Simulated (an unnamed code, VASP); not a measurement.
## Two plane-wave programs on HfH20C7N4

The input INCAR:

```
ALGO     = Normal         # electronic algorithm
EDIFF    = 1E-6           # SCF threshold, eV
ENCUT    = 520            # plane-wave cutoff, eV
GGA      = PE             # functional
GGA_COMPAT= False        
ISIF     = 2              # what is computed and relaxed
ISMEAR   = 0              # smearing method
LASPH    = True           # aspherical terms in the spheres
LCHARG   = False          # write CHGCAR
LREAL    = Auto         
LWAVE    = False          # write WAVECAR
NBANDS   = 61             # bands
NELM     = 120            # most SCF steps
NELMDL   = -8           
PREC     = Accurate       # precision mode
SIGMA    = 0.02           # smearing width, eV
```

Contents of KPOINTS:

```
k-points
0
Gamma
  1 1 1
```

Contents of POSCAR:

```
HfH20C7N4
1.0
   17.0000000000      0.0000000000      0.0000000000
    0.0000000000     17.0000000000      0.0000000000
    0.0000000000      0.0000000000     17.0000000000
Hf N C H
1 4 7 20
Direct
    0.4854381320      0.4879179464      0.5142280999
    0.5579397561      0.5620569132      0.5760933846
    0.5543388760      0.4159583786      0.4460545868
    0.4143963843      0.5502041243      0.4404220404
    0.4170725837      0.4196250898      0.5847782033
    0.6136122592      0.5251370948      0.6295529991
    0.5637559781      0.6470807605      0.5774123673
    0.5362170175      0.3349179985      0.4257013705
    0.6307873670      0.4393913258      0.4156678177
    0.4058424518      0.5499219025      0.3555804033
    0.3610698259      0.6053857250      0.4783852382
    0.3729304261      0.3845799030      0.6326927806
    0.6094985043      0.4604427771      0.6263737871
    0.6751451402      0.5410976663      0.6153393637
    0.6029325734      0.5420025988      0.6915311523
    0.6232403511      0.6674564871      0.5601816419
    0.5213875282      0.6735990937      0.5364150687
    0.5519550604      0.6713536849      0.6367459441
    0.4792845732      0.3172624886      0.4506379443
    0.5333726646      0.3263839799      0.3611586360
    0.5814218864      0.2937010956      0.4482842634
    0.6785443589      0.4010634119      0.4380575029
    0.6328670339      0.4361508582      0.3506203562
    0.6447678998      0.5001915446      0.4327449811
    0.4468268850      0.5076813208      0.3290396540
    0.3454474219      0.5334084550      0.3376213061
    0.4178678087      0.6085994568      0.3299548357
    0.3716282749      0.6667368703      0.4591914205
    0.2987446857      0.5914373305      0.4657527007
    0.3681013138      0.6038650845      0.5429247306
    0.3386788909      0.4156343216      0.6788907708
    0.3648860970      0.3197543212      0.6319646384
```

Input for the unnamed code:

```yaml
crystal:
  lattice:
    - [17.0, 0.0, 0.0]
    - [0.0, 17.0, 0.0]
    - [0.0, 0.0, 17.0]
  atoms:
    - { symbol: Hf, position: [0.485438132, 0.4879179464, 0.5142280999] }
    - { symbol: "N", position: [0.5579397561, 0.5620569132, 0.5760933846] }
    - { symbol: C, position: [0.6136122592, 0.5251370948, 0.6295529991] }
    - { symbol: H, position: [0.6094985043, 0.4604427771, 0.6263737871] }
    - { symbol: H, position: [0.6751451402, 0.5410976663, 0.6153393637] }
    - { symbol: H, position: [0.6029325734, 0.5420025988, 0.6915311523] }
    - { symbol: C, position: [0.5637559781, 0.6470807605, 0.5774123673] }
    - { symbol: H, position: [0.6232403511, 0.6674564871, 0.5601816419] }
    - { symbol: H, position: [0.5213875282, 0.6735990937, 0.5364150687] }
    - { symbol: H, position: [0.5519550604, 0.6713536849, 0.6367459441] }
    - { symbol: "N", position: [0.554338876, 0.4159583786, 0.4460545868] }
    - { symbol: C, position: [0.5362170175, 0.3349179985, 0.4257013705] }
    - { symbol: H, position: [0.4792845732, 0.3172624886, 0.4506379443] }
    - { symbol: H, position: [0.5333726646, 0.3263839799, 0.361158636] }
    - { symbol: H, position: [0.5814218864, 0.2937010956, 0.4482842634] }
    - { symbol: C, position: [0.630787367, 0.4393913258, 0.4156678177] }
    - { symbol: H, position: [0.6785443589, 0.4010634119, 0.4380575029] }
    - { symbol: H, position: [0.6328670339, 0.4361508582, 0.3506203562] }
    - { symbol: H, position: [0.6447678998, 0.5001915446, 0.4327449811] }
    - { symbol: "N", position: [0.4143963843, 0.5502041243, 0.4404220404] }
    - { symbol: C, position: [0.4058424518, 0.5499219025, 0.3555804033] }
    - { symbol: H, position: [0.446826885, 0.5076813208, 0.329039654] }
    - { symbol: H, position: [0.3454474219, 0.533408455, 0.3376213061] }
    - { symbol: H, position: [0.4178678087, 0.6085994568, 0.3299548357] }
    - { symbol: C, position: [0.3610698259, 0.605385725, 0.4783852382] }
    - { symbol: H, position: [0.3716282749, 0.6667368703, 0.4591914205] }
    - { symbol: H, position: [0.2987446857, 0.5914373305, 0.4657527007] }
    - { symbol: H, position: [0.3681013138, 0.6038650845, 0.5429247306] }
    - { symbol: "N", position: [0.4170725837, 0.4196250898, 0.5847782033] }
    - { symbol: C, position: [0.3729304261, 0.384579903, 0.6326927806] }
    - { symbol: H, position: [0.3386788909, 0.4156343216, 0.6788907708] }
    - { symbol: H, position: [0.364886097, 0.3197543212, 0.6319646384] }
scf:
  occupations: { method: gaussian, width: 0.02 }
output:
  core_levels: { shells: { "N": "1s", C: "1s", Hf: "4f" } }
hamiltonian:
  xc: pbe
  pseudopotentials: { kind: paw, paw: { folder: soft_1 } }
kpoints:
  mp_grid: { grid: [1, 1, 1] }
```

Alike in both runs: task single point; functional PBE; k mesh 1 × 1 × 1; occupations gaussian, width 0.02 eV; no spin polarisation.

|  | VASP | unnamed code |
| --- | --- | --- |
| version | VASP 6.6.1 | unnamed code |
| potentials or method | VASP PAW PBE potentials, release 64 (Hf_pv, N, C, H) | scalar-relativistic, plane waves, PAW |
| plane-wave cutoff (eV) | 520 | 420 |
| valence electrons in the cell | 78 | 94 |

```tsv
	VASP	unnamed code	unnamed code less VASP
gap on the k mesh at the Fermi level (eV)	2.49	2.49	+0.003
```

The functional is the same, so the differences come from potentials, cutoffs and numerics. VASP's potentials hold 78 valence electrons a cell and the unnamed code's 94, so a difference there can come from the potentials and not from the codes.

Neither program's run includes spin-orbit coupling. Noted on VASP's run: the standard files for N, O and F lose accuracy on very short bonds.

Time and hardware:

- unnamed code: 9.4 min of wall time on 16 threads of an Arm Neoverse N1, started by `dft run input.yaml --threads 16 --pin off --max-ram 24576MiB --backend cpu --events-out ev --progress --plain --runs-dir out`.

Each run was timed once on a host shared with other jobs, which can slow it. A time includes anything else that the run computed. The unnamed code was a development build. These times show the scale of the cost.
